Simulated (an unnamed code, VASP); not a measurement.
**Eu in VASP and in the unnamed code**

```
CELL_PARAMETERS angstrom
0.00000 2.76421 2.76421
2.76421 0.00000 2.76421
2.76421 2.76421 0.00000
ATOMIC_POSITIONS crystal
Eu 0.00000 0.00000 0.00000
```

Alike in both runs: task relaxation of cell and atoms; functional PBE; k mesh 12 × 12 × 12; occupations fermi-dirac, width 0.08 eV; collinear spin.

|  | VASP | unnamed code |
| --- | --- | --- |
| version | VASP 6.6.1 | unnamed code |
| potentials or method | VASP PAW PBE potentials, release 64 (Eu) | PAW with the unnamed code's default frozen-core files, scalar-relativistic |
| plane-wave cutoff (eV) | 600 | 420 |
| valence electrons in the cell | 17 | 17 |

The unnamed code gave:

```
net moment per atom (μB)                                                      : 7.50
size of the moment on the site where the two differ most (μB)                 : 7.17
relaxed volume (Å³/atom)                                                      : 41.48
relaxed length of the cell vector where the two differ most in proportion (Å) : 3.886
```

Q: Estimate VASP's values.

A: net moment per atom (μB): 7.49; size of the moment on the site where the two differ most (μB): 6.72; relaxed volume (Å³/atom): 40.98; relaxed length of the cell vector where the two differ most in proportion (Å): 3.870.

Site moments also hang on the region over which each program counts them.

Spin-orbit coupling is off throughout.

Run times:

- unnamed code: 29 s of wall time on 1 thread of an Arm Neoverse V1, started by `dft run input.yaml --threads 1 --pin off --max-ram 3072MiB --backend cpu --events-out ev --progress --plain --runs-dir out`.

Each run was timed once on a shared host, so it is rough. The unnamed code's time covers its whole relaxation, of 4 steps. The unnamed code was a development build.
